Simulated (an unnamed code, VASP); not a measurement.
CdS: VASP beside the unnamed code

```xyz
4
Lattice="4.0800 0.0000 0.0000 -2.0400 3.5334 0.0000 0.0000 0.0000 6.6289" Properties=species:S:1:pos:R:3 pbc="T T T"
Cd    0.0000    2.3556   -0.0064
Cd    2.0400    1.1778    3.3081
S     0.0000    2.3556    2.4923
S     2.0400    1.1778    5.8067
```

Alike in both runs: functional r2SCAN; k mesh 12 × 12 × 4; occupations fermi-dirac, width 0.02 eV; no spin polarisation.

The unnamed code relaxed the structure, and its values are those at the end. VASP's run is a single point on that final structure, the one shown.

```csv
,VASP,unnamed code
version,VASP 6.6.1,unnamed code
potentials or method,"VASP PAW PBE potentials, release 64 (Cd_sv_GW, S)",PAW plane waves
plane-wave cutoff (eV),700,500
valence electrons in the cell,52,52
```

```tsv
	VASP	unnamed code	unnamed code less VASP
gap on the k mesh at the Fermi level (eV)	1.78	1.78	-0.004
pressure (GPa)	4.1	4.3	+0.20
```

VASP's potentials were made for PBE, not for r2SCAN. The unnamed code's warnings: stress scf threshold loose.

How long it took:

|  | VASP | unnamed code |
| --- | --- | --- |
| wall time | not given | 37 s |
| run on | 1 core | 2 threads |
| processor | AMD EPYC 7R43 (Zen 3) | Intel Xeon Platinum 8375C (Ice Lake) |
| launch command | `mpirun -np 1 vasp_std > vasp.out` | `dft run input.yaml --threads 2 --pin off --max-ram 5632MiB --backend cpu --events-out ev --progress --plain --runs-dir out` |

Each time is that of a single run on a shared host, so it is rough. The unnamed code's time covers its whole relaxation, of 2 steps. The unnamed code was a development build. These times show the scale of the cost.
